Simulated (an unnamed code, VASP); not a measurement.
One calculation of BeTe, two programs

The input POSCAR:

```
BeTe
1.0
    0.0000000000      2.6803100000      2.6803100000
    2.6803100000      0.0000000000      2.6803100000
    2.6803100000      2.6803100000      0.0000000000
Be Te
1 1
Direct
    0.5000000000      0.5000000000      0.5000000000
    0.0000000000      0.0000000000      0.0000000000
```

INCAR.step1

```
SYSTEM = BeTe
PREC     = Accurate       ! precision mode
ENCUT    = 520            ! plane-wave cutoff, eV
EDIFF    = 1E-5           ! SCF threshold, eV
ISMEAR   = -1             ! smearing method
SIGMA    = 0.05           ! smearing width, eV
LREAL    = .False.        ! projectors in reciprocal space
LASPH    = .True.         ! aspherical terms in the spheres
NELM     = 80             ! most SCF steps
ALGO     = Normal         ! electronic algorithm
ISIF     = 2              ! what is computed and relaxed
LWAVE    = .True.         ! write WAVECAR
LCHARG   = .False.        ! write CHGCAR
NBANDS   = 11             ! bands
GGA      = PE             ! functional
```

The input INCAR.step2:

```
SYSTEM = BeTe
PREC     = Accurate       ! precision mode
ENCUT    = 520            ! plane-wave cutoff, eV
EDIFF    = 1E-7           ! SCF threshold, eV
ISMEAR   = -1             ! smearing method
SIGMA    = 0.05           ! smearing width, eV
LREAL    = .False.        ! projectors in reciprocal space
LASPH    = .True.         ! aspherical terms in the spheres
NELM     = 80             ! most SCF steps
ALGO     = Normal         ! electronic algorithm
ISIF     = 2              ! what is computed and relaxed
LWAVE    = .False.        ! write WAVECAR
LCHARG   = .False.        ! write CHGCAR
GGA      = PE             ! functional
LHFCALC  = .True.         ! exact exchange
AEXX     = 0.25           ! exact-exchange fraction
HFSCREEN = 0.15           ! screening, 1/A
PRECFOCK = Normal       
NBANDS   = 11             ! bands
ISTART   = 1
```

Contents of KPOINTS:

```
Automatic mesh
0
Gamma
  5 5 5
  0 0 0
```

Contents of input.yaml:

```yaml
crystal:
  lattice:
    - [0.0, 2.68031, 2.68031]
    - [2.68031, 0.0, 2.68031]
    - [2.68031, 2.68031, 0.0]
  atoms:
    - { symbol: Be, position: [0.5, 0.5, 0.5] }
    - { symbol: Te, position: [0.0, 0.0, 0.0] }
hamiltonian:
  xc:
    exchange: pbe
    correlation: pbe
    exx: { coeff: 0.25, omega: 0.15 }
  pseudopotentials: { kind: paw }
kpoints:
  mp_grid: { grid: [5, 5, 5] }
scf:
  occupations: { method: fermi_dirac, width: 0.05 }
output:
  forces: true
  stress: true
  eigenvalues: true
```

Alike in both runs: task single point; functional PBE-based screened hybrid with a share of 0.25 of exact exchange and HFSCREEN = 0.15; k mesh 5 × 5 × 5; occupations fermi-dirac, width 0.05 eV; no spin polarisation.

|  | VASP | unnamed code |
| --- | --- | --- |
| version | VASP 6.6.1 | unnamed code |
| potentials or method | VASP PAW PBE potentials, release 64 (Be, Te) | unnamed-code PAW |
| plane-wave cutoff (eV) | 520 | 420 |
| valence electrons in the cell | 8 | 18 |

The unnamed code gave:

```
gap on the k mesh at the Fermi level (eV) : none
pressure (GPa)                            : -0.8
```

Q: What did VASP give for the same quantities?

A: gap on the k mesh at the Fermi level (eV): none; pressure (GPa): -1.0.

VASP's potentials were made for PBE, not for PBE-based screened hybrid. A gap of «none» marks a metal or a gap that the smearing closes. VASP's potentials hold 8 valence electrons a cell and the unnamed code's 18, so a difference there can come from the potentials and not from the codes.

The k mesh is coarse, so the values compare programs but aren't converged. Spin-orbit coupling is off throughout.

Cost of the runs:

|  | VASP | unnamed code |
| --- | --- | --- |
| wall time | not given | 11 s |
| run on | 1 core | 2 threads |
| processor | AMD EPYC 7R43 (Zen 3) | Arm Neoverse V1 |
| launch command | `mpirun -np 1 vasp_std > vasp.out` | `dft run input.yaml --threads 2 --pin off --max-ram 5632MiB --backend cpu --events-out ev --progress --plain --runs-dir out` |

Each run was timed once on a shared host, so it is rough. A run may also have computed things that aren't shown. The unnamed code was a development build. These times show the scale of the cost.
